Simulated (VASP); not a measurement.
Input of a VASP 6.6.1 run:

INCAR

```
SYSTEM = YHSe
PREC = Accurate
ENCUT = 520
EDIFF = 1E-8
ISMEAR = 0
SIGMA = 0.01
LREAL = .False.
LASPH = .True.
NELM = 60
ALGO = Normal
ISIF = 2
LWAVE = .False.
LCHARG = .False.
METAGGA = R2SCAN
LMIXTAU = .True.
NBANDS = 16
IBRION = 6
NFREE = 2
POTIM = 0.015
NSW = 1
```

File KPOINTS:

```
Automatic mesh
0
Gamma
  8 8 6
  0 0 0
```

The input POSCAR:

```
YHSe
1.0
    3.6744944138      0.0000000000      0.0000000000
   -1.8372472069      3.1822055084      0.0000000000
    0.0000000000      0.0000000000      3.7499513856
Y H Se
1 1 1
Direct
    0.0000000000      0.0000000000      0.0000000000
    0.3333333333      0.6666666667      0.0000000000
    0.6666666667      0.3333333333      0.5000000000
```

Potentials or basis: VASP PAW PBE potentials, release 64 (Y_sv, H, Se).

Launch:

```sh
$ cat potpaw_PBE.64/Y_sv/POTCAR potpaw_PBE.64/H/POTCAR potpaw_PBE.64/Se/POTCAR > POTCAR
$ mpirun -np 1 vasp_std > vasp.out
```

(1) What does it give for the highest phonon frequency at Γ, LO-TO splitting left out?

## Answers

(1) 1282 cm⁻¹.

Caveat: the cell stands under pressure or tension, which shifts response properties.

Run time: the r2SCAN phonon run behind this took 18 min (wall time) on one MPI rank of Intel Xeon 6975P-C (Granite Rapids). The host was shared, so the time is rough.
